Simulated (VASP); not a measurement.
Input of a VASP 6.6.1 run:

INCAR

```
SYSTEM = SrCl2
  PREC = Accurate
  ENCUT = 500
  EDIFF = 1E-6
  ISMEAR = 0
  SIGMA = 0.02
  LREAL = .FALSE.
  LASPH = .TRUE.
  NELM = 120
  ALGO = Normal
  ISIF = 2
  LWAVE = .FALSE.
  LCHARG = .FALSE.
  GGA = PE
  IVDW = 12
  NBANDS = 19
  GGA_COMPAT = .FALSE.
```

Contents of KPOINTS:

```
Automatic mesh
0
G
  6 6 6
  0 0 0
```

The input POSCAR:

```
SrCl2
1.0
    0.0000000000      3.4785538527      3.4785538527
    3.4785538527      0.0000000000      3.4785538527
    3.4785538527      3.4785538527      0.0000000000
Sr Cl
1 2
Direct
    0.0000000000      0.0000000000      0.0000000000
    0.7500000000      0.7500000000      0.7500000000
    0.2500000000      0.2500000000      0.2500000000
```

Potentials or basis: VASP PAW PBE potentials, release 64 (Sr_sv, Cl).

The run is started by

```bash
$ cat potpaw_PBE.64/Sr_sv/POTCAR potpaw_PBE.64/Cl/POTCAR > POTCAR
$ mpirun -np 1 vasp_std > vasp.out
```

Predict the dispersion energy per atom.

-0.223 eV.

Estimate the band gap on the k mesh.

5.37 eV (least direct gap 5.50 eV).

Predict the pressure.

0.1 GPa.

A k mesh can miss the band edges.

Time and hardware: the PBE+D3(BJ) single point behind this (3 atoms in its input) needed 12 s on one MPI rank of Intel Xeon 8481C. The host was shared with other jobs, which can slow a run.
